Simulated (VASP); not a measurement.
A run of VASP 6.6.1 is set up as follows.

File INCAR:

```
SYSTEM = LiSnAs
  PREC = Accurate
  ENCUT = 520
  EDIFF = 1E-6
  ISMEAR = -1
  SIGMA = 0.1
  LREAL = .FALSE.
  LASPH = .TRUE.
  NELM = 150
  ALGO = Normal
  ISIF = 2
  LWAVE = .FALSE.
  LCHARG = .TRUE.
  ISPIN = 2
  MAGMOM = 0.2 0.2 0.2
  LORBIT = 11
  GGA = PE
  LELF = .TRUE.
  LVHAR = .TRUE.
  NBANDS = 22
```

File KPOINTS:

```
Automatic mesh
0
Gamma
  5 5 5
  0.5 0.5 0.5
```

POSCAR

```
LiSnAs
1.0
    0.0066780900      3.1487915100      3.2017258200
    3.1771290700      0.0123119700      3.1960919400
    3.1773969200      3.1434264800      0.0120441200
Sn As Li
1 1 1
Direct
    0.9354180000      0.9578960000      0.0787440000
    0.7843830000      0.7642710000      0.7367060000
    0.4238710000      0.4326990000      0.6192420000
```

Potentials or basis: VASP PAW PBE potentials, release 64 (Sn_d, As, Li_sv).

The run is started by

```sh
$ cat potpaw_PBE.64/Sn_d/POTCAR potpaw_PBE.64/As/POTCAR potpaw_PBE.64/Li_sv/POTCAR > POTCAR
$ mpirun -np 1 vasp_std > vasp.out
```

(1) What does it give for the band gap on the k mesh?

(2) Estimate the largest force.

Answers

(1) zero (filled and empty bands overlap).

(2) 2.344 eV/Å.

Caveat: spin-orbit coupling is left out, which moves the levels of the heavy elements; forces of over 1 eV/Å act on the atoms, so gaps and moduli don't describe the material at rest.

Cost: the PBE single point behind this (3 atoms in its input) took 87 s (wall time) on one MPI rank of Intel Xeon 6975P-C (Granite Rapids). The host was shared, so the time is rough.
